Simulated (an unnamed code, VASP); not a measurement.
**Two plane-wave programs on MgO**

```xyz
2
Lattice="0.0000 2.1268 2.1268 2.1268 0.0000 2.1268 2.1268 2.1268 0.0000" Properties=species:S:1:pos:R:3 pbc="T T T"
Mg    0.0000    0.0000    0.0000
O     2.1268    2.1268    2.1268
```

Alike in both runs: task single point; functional LDA; k mesh 11 × 11 × 11; occupations fermi-dirac, width 0.01 eV; no spin polarisation.

|  | VASP | unnamed code |
| --- | --- | --- |
| version | VASP 6.6.1 | unnamed code |
| potentials or method | VASP PAW LDA potentials, release 64 (Mg, O) | plane-wave PAW DFT |
| plane-wave cutoff (eV) | 600 | 420 |
| valence electrons in the cell | 8 | 16 |

```tsv
	VASP	unnamed code	unnamed code less VASP
gap on the k mesh at the Fermi level (eV)	4.38	4.38	-0.001
```

LDA's correlation is that of Perdew and Zunger in VASP and of Perdew and Wang (1992) in the unnamed code. VASP's potentials hold 8 valence electrons a cell and the unnamed code's 16, so a difference there can come from the potentials and not from the codes.

How long it took:

- unnamed code: 0.83 s of wall time on 2 threads of an AMD EPYC 7R13 (Zen 3), started by `dft run input.yaml --threads 2 --pin off --max-ram 18841MiB --backend cpu --events-out ev --progress --plain --runs-dir out`.

Each time is that of a single run on a host shared with other jobs, which can slow it. A run may also have computed things that aren't shown. The unnamed code was a development build. These times show the scale of the cost.
